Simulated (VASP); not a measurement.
Mg: elastic constants with LDA

Mg:

```
Mg
1.0
     2.85547    0.00000    0.00000
    -1.42773    2.47291    0.00000
     0.00000    0.00000    4.60190
Mg
2
Direct
  0.33333 0.66667 0.25000
  0.66667 0.33333 0.75000
```

```yaml
Program: VASP 6.6.1
Task: elastic constants
Functional: LDA
Potentials_or_basis: VASP PAW LDA potentials, release 64 (Mg)
Cutoff: 600 eV
k_mesh: 16 × 16 × 8
Occupations: fermi-dirac, width 0.1 eV
Spin: no spin polarisation
Dipole_correction: no
Ions_in_elastic_constants: relaxed
Further_INCAR_settings: ALGO = Normal; EDIFF = 1e-08; NBANDS = 9; IBRION = 6; POTIM = 0.015; NSW = 1; ISIF = 3
```

- Voigt bulk modulus: 110 GPa
- Highest phonon frequency at Γ: 401 cm⁻¹

Phonon frequencies in cm⁻¹ (negative: imaginary):
```
              q point        frequencies
(0.000, 0.000, 0.000)  0 0 0 176 176 401
```

Elastic tensor in Voigt notation (GPa, in the Cartesian axes of the cell as first typed):
```
155 106  69   0   0   0
106 155  69   0   0   0
 69  69 193   0   0   0
  0   0   0  43   0   0
  0   0   0   0  43   0
  0   0   0   0   0  25
```

Clamped-ion elastic tensor (GPa):
```
175  86  69   0   0   0
 86 175  69   0   0   0
 69  69 193   0   0   0
  0   0   0  43   0   0
  0   0   0   0  43   0
  0   0   0   0   0  45
```

Run time: 22 min on 1 thread of Intel Xeon 8259CL (shared host), peak memory 0.49 GiB.

On the elastic constants: the cell is under a pressure of 19.8 GPa, the mean of the first three numbers on the first "in kB" line of OUTCAR. By convention, VASP's IBRION = 6 tables give the curvature of the energy in logarithmic strain, while the moduli and stability follow from the slopes of stress against strain. In a stressed cell the two differ by the pressure in the nine constants of the upper-left block (C11, C12, …, C33). So 19.8 GPa was added to those nine, and the others, such as C44, are unchanged. That makes C11 155 GPa in place of 135, and the Voigt bulk modulus 110 GPa in place of 90.

Caveat: the cell is under stress, which shifts elastic constants.
